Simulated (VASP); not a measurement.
# CdSnO2 (P3m1) in VASP: single point with PBE

Aim: the single point of CdSnO2 with PBE.

Program: VASP 6.6.1. These are calculated values, not measurements. Logs are shortened: lines on timing, memory, paths and dates and some standing lists are left out, and cuts for length are marked.

**1. The cell of the first run**

It takes space group P3m1 (No. 156, trigonal). The conventional cell has a = 3.597 Å, b = 3.597 Å, c = 6.255 Å, α = 90.00°, β = 90.00°, γ = 120.00°. Cd (site symmetry 3m) has 4 O at 2.21 to 2.28 Å within 2.9 Å. Within 3.1 Å of Sn (site symmetry 3m) lie 6 O at 2.32 to 3.00 Å. Within 3.0 Å of O (site symmetry 3m) lie 1 Cd at 2.28 Å and 3 Sn at 2.32 Å. O (site symmetry 3m) has 3 Cd at 2.21 Å and 3 Sn at 3.00 Å within 3.1 Å.

The cell was generated, and may not be a known phase.

**2. Single point, PBE**

INCAR

```
PREC     = Accurate       # precision mode
ENCUT    = 700            # plane-wave cutoff, eV
EDIFF    = 1E-6           # SCF threshold, eV
ISMEAR   = 0              # smearing method
SIGMA    = 0.15           # smearing width, eV
LREAL    = False          # projectors in reciprocal space
LASPH    = True           # aspherical terms in the spheres
NELM     = 120            # most SCF steps
ALGO     = Normal         # electronic algorithm
ISIF     = 2              # what is computed and relaxed
LWAVE    = False          # write WAVECAR
LCHARG   = False          # write CHGCAR
GGA      = PE             # functional
NBANDS   = 31             # bands
GGA_COMPAT= False
```

KPOINTS

```
Automatic mesh
0
Gamma
  4 4 3
```

POSCAR

```
CdSnO2
1.0
    3.5966827009      0.0000000028      0.0000000000
   -1.7983413529      3.1148185870      0.0000000000
    0.0000000000      0.0000000000      6.2548284332
Cd Sn O
1 1 2
Direct
    0.3333333333      0.6666666667      0.3110184689
    0.6666666667      0.3333333333      0.8414454638
    0.3333333333      0.6666666667      0.6752997935
    0.0000000000      0.0000000000      0.1884773737
```

Potentials or basis: VASP PAW PBE potentials, release 64 (Cd_sv_GW, Sn_d, O).

Launch:

```console
cat potpaw_PBE.64/Cd_sv_GW/POTCAR potpaw_PBE.64/Sn_d/POTCAR potpaw_PBE.64/O/POTCAR > POTCAR
mpirun -np 1 vasp_std > vasp.out
```

OUTCAR:

```text
PREC = Accurate
   ENCUT = 700
   EDIFF = 1E-6
   ISMEAR = 0
   LREAL = False
   LASPH = True
   NELM = 120
   ISIF = 2
   GGA = PE

 ion  position               nearest neighbor table
   1  0.333  0.667  0.311-   4 2.21   4 2.21   4 2.21   3 2.28
   2  0.667  0.333  0.841-   3 2.32   3 2.32   3 2.32
   3  0.333  0.667  0.675-   1 2.28   2 2.32   2 2.32   2 2.32
   4  0.000  0.000  0.188-   1 2.21   1 2.21   1 2.21

  LATTYP: Found a hexagonal cell.
 ALAT       =     3.5966827009
 C/A-ratio  =     1.7390548328

  Lattice vectors:

 A1 = (   3.5966827009,   0.0000000028,   0.0000000000)
 A2 = (  -1.7983413529,   3.1148185870,   0.0000000000)
 A3 = (   0.0000000000,   0.0000000000,   6.2548284332)

Analysis of symmetry for initial positions (statically):
=====================================================================
 Subroutine PRICEL returns:
 Original cell was already a primitive cell.

 Routine SETGRP: Setting up the symmetry group for a
 hexagonal supercell.

 Subroutine GETGRP returns: Found  6 space group operations
 (whereof  6 operations were pure point group operations)
 out of a pool of 24 trial point group operations.

The static configuration has the point symmetry C_3v.

Analysis of symmetry for dynamics (positions and initial velocities):
=====================================================================
 Subroutine PRICEL returns:
 Original cell was already a primitive cell.

 Routine SETGRP: Setting up the symmetry group for a
 hexagonal supercell.

 Subroutine GETGRP returns: Found  6 space group operations
 (whereof  6 operations were pure point group operations)
 out of a pool of 24 trial point group operations.

The dynamic configuration has the point symmetry C_3v.

 Subroutine INISYM returns: Found  6 space group operations
 (whereof  6 operations are pure point group operations),
 and found     1 'primitive' translations

----------------------------------------------------------------------------------------

                                     Primitive cell

  volume of cell :      70.0729

  direct lattice vectors                    reciprocal lattice vectors
     3.596682701  0.000000003  0.000000000     0.278033978  0.160522992  0.000000000
    -1.798341353  3.114818587  0.000000000    -0.000000000  0.321045984  0.000000000
     0.000000000  0.000000000  6.254828433     0.000000000  0.000000000  0.159876488

  length of vectors
[... 69 lines left out ...]
   NELM   =    120;   NELMIN=  2; NELMDL= -5     # of ELM steps
   EDIFF  = 0.1E-05   stopping-criterion for ELM
   LREAL  =      F    real-space projection
   EDIFFG = 0.1E-04   stopping-criterion for IOM
   NSW    =      0    number of steps for IOM
   IBRION =     -1    ionic relax: 0-MD 1-quasi-New 2-CG
   NFREE  =      0    steps in history (QN), initial steepest desc. (CG)
   ISIF   =      2    stress and relaxation
   ISYM   =      2    0-nonsym 1-usesym 2-fastsym
   POTIM  = 0.5000    time-step for ionic-motion
   TEBEG  =    0.0;   TEEND  =   0.0 temperature during run
   PSTRESS=    0.0 pullay stress
   NELECT =      46.0000    total number of electrons
   NUPDOWN=      -1.0000    fix difference up-down
   EMIN   =  10.00;   EMAX   =-10.00  energy-range for DOS
   EFERMI =   0.00;   METHOD = LEGACY
   ISMEAR =     0;   SIGMA  =   0.15  broadening in eV -4-tet -1-fermi 0-gaus
   EFERMI_NEDOS =   21; number of points for ismear=-14 and -15
   IALGO  =     38    algorithm
   IMIX   =      4    mixing-type and parameters
     AMIX     =   0.40;   BMIX     =  1.00
     AMIX_MAG =   1.60;   BMIX_MAG =  1.00
  volume/ion in A,a.u.               =      17.52       118.22
  Fermi-wavevector in a.u.,A,eV,Ry     =   1.422801  2.688703 27.543108  2.024361
  Thomas-Fermi vector in A             =   2.543466
   LORBIT       =      0    0 simple, 1 ext, 2 COOP (PROOUT), +10 PAW based schemes
   GGA     = PE    functional components
   LHFCALC =     F    Hartree Fock is set to
   AEXX    =    0.0000 exact exchange contribution
   IVDW    =     0    specifies the selected vdW correction
   LEPSILON=     F    determine dielectric tensor
   LRPA    =     F    only Hartree local field effects (RPA)
 non-spin polarized calculation
 Gauss-broadening in eV      SIGMA  =   0.15
  energy-cutoff  :      700.00
  volume of cell :       70.07
 maximum number of plane-waves:      2961
 NGX is ok and might be reduce to    32
   NGX = 15   NGY = 15   NGZ = 27

 number of electron      45.9999990 magnetization

 Free energy of the ion-electron system (eV)
  ---------------------------------------------------
  ext. energy  EPLUGINS =         0.00000000
  ---------------------------------------------------
  free energy    TOTEN  =       -18.34595028 eV

  energy without entropy =      -18.34553683  energy(sigma->0) =      -18.34574355

 E-fermi :   4.7961     XC(G=0): -10.1779

 val. band max:        4.4734612372   @ k =   0.2500   0.2500   0.3333
 cond. band min:       5.0534393309   @ k =   0.0000   0.0000   0.3333
 fundamental gap:      0.5799780937
 Fermi energy:         4.7961172558

 k-point     1 :       0.0000    0.0000    0.0000
  band No.  band energies     occupation
      1     -96.3168      2.00000
      2     -57.4183      2.00000
      3     -57.3821      2.00000
      4     -57.3821      2.00000
      5     -16.3442      2.00000
      6     -16.3126      2.00000
[... 295 lines left out ...]
     30      14.3125      0.00000
     31      15.4522      0.00000

------------------------ aborting loop because EDIFF is reached ----------------------------------------

  FORCE on cell =-STRESS in cart. coord.  units (eV):
  Direction    XX          YY          ZZ          XY          YZ          ZX
  --------------------------------------------------------------------------------------
  -------------------------------------------------------------------------------------
  Total       -0.1050471     -0.1050471     -0.0882574      0.0000000      0.0000000     -0.0000000
  in kB       -2.4018419     -2.4018419     -2.0179550      0.0000000      0.0000000     -0.0000000
  external PRESSURE =      -2.2738796 kB  Pullay stress =       0.0000000 kB

 VOLUME and BASIS-vectors are now :
 -----------------------------------------------------------------------------
  energy-cutoff  :      700.00
  volume of cell :       70.07
      direct lattice vectors                 reciprocal lattice vectors
     3.596682701  0.000000003  0.000000000     0.278033978  0.160522992  0.000000000
    -1.798341353  3.114818587  0.000000000    -0.000000000  0.321045984  0.000000000
     0.000000000  0.000000000  6.254828433     0.000000000  0.000000000  0.159876488

 POSITION                                       TOTAL-FORCE (eV/Angst)
 -----------------------------------------------------------------------------------
     -0.00000      2.07655      1.94537        -0.000000      0.000000     -0.002355
      1.79834      1.03827      5.26310        -0.000000     -0.000000      0.047599
     -0.00000      2.07655      4.22388         0.000000     -0.000000     -0.049010
      0.00000      0.00000      1.17889         0.000000      0.000000      0.003767
 -----------------------------------------------------------------------------------
    total drift:                                0.000001     -0.000001     -0.001966

  FREE ENERGIE OF THE ION-ELECTRON SYSTEM (eV)
  ---------------------------------------------------
  free  energy   TOTEN  =       -18.3459502769 eV

  energy  without entropy=      -18.3455368330  energy(sigma->0) =      -18.34574355
```

stdout:

```text
POSCAR found type information on POSCAR CdSnO
 POSCAR found :  3 types and       4 ions
 scaLAPACK will be used
 LDA part: xc-table for (Slater+PW92), standard interpolation
 POSCAR, INCAR and KPOINTS ok, starting setup
 FFT: planning ... GRIDC
 FFT: planning ... GRID_SOFT
 FFT: planning ... GRID
 WAVECAR not read
 entering main loop
```

It took 39 s on 1 thread of Intel Xeon Platinum 8375C at 2.90GHz (Ice Lake), shared host; peak memory 0.25 GiB.

Results:

```
Free energy            : -18.3460 eV
Pressure               : -0.2 GPa
Largest force          : 0.049 eV/Å
Band gap on the k mesh : 0.58 eV (least direct gap 1.22 eV)
```

Forces on the atoms (eV/Å):
```
Cd   0.000  0.000 -0.002
Sn   0.000  0.000  0.048
O    0.000  0.000 -0.049
O    0.000  0.000  0.004
```

Caveat: the k points lie up to 0.50 Å⁻¹ apart; semilocal functionals underestimate gaps, and a narrow one can read as zero; spin-orbit coupling is left out, which moves the levels of the heavy elements.
